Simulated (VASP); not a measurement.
A run of VASP 6.6.1:

File INCAR:

```
PREC     = Accurate       # precision mode
ENCUT    = 500            # plane-wave cutoff, eV
EDIFF    = 1E-6           # SCF threshold, eV
ISMEAR   = 0              # smearing method
SIGMA    = 0.1            # smearing width, eV
LREAL    = False          # projectors in reciprocal space
LASPH    = True           # aspherical terms in the spheres
NELM     = 120            # most SCF steps
ALGO     = Normal         # electronic algorithm
ISIF     = 2              # what is computed and relaxed
LWAVE    = False          # write WAVECAR
LCHARG   = False          # write CHGCAR
GGA      = PE             # functional
NBANDS   = 14             # bands
GGA_COMPAT= False
```

KPOINTS

```
Automatic mesh
0
Gamma
  18 18 18
```

The input POSCAR:

```
Rh
1.0
   -1.6528862080      1.6528862080      1.6528862080
    1.6528862080     -1.6528862080      1.6528862080
    1.6528862080      1.6528862080     -1.6528862080
Rh
1
Direct
    0.0000000000      0.0000000000      0.0000000000
```

Potentials or basis: VASP PAW PBE potentials, release 64 (Rh_pv).

The run is started by

```bash
$ cat potpaw_PBE.64/Rh_pv/POTCAR > POTCAR
$ mpirun -np 1 vasp_std > vasp.out
```

Hardware: 1 thread of Intel Xeon 8259CL (shared host).

Q: How long does it take, and how much memory?

A: Run time: 62 s on 1 thread of Intel Xeon 8259CL, with other jobs on the host, peak memory 0.17 GiB. Counts: scf iterations 12, k points 195.
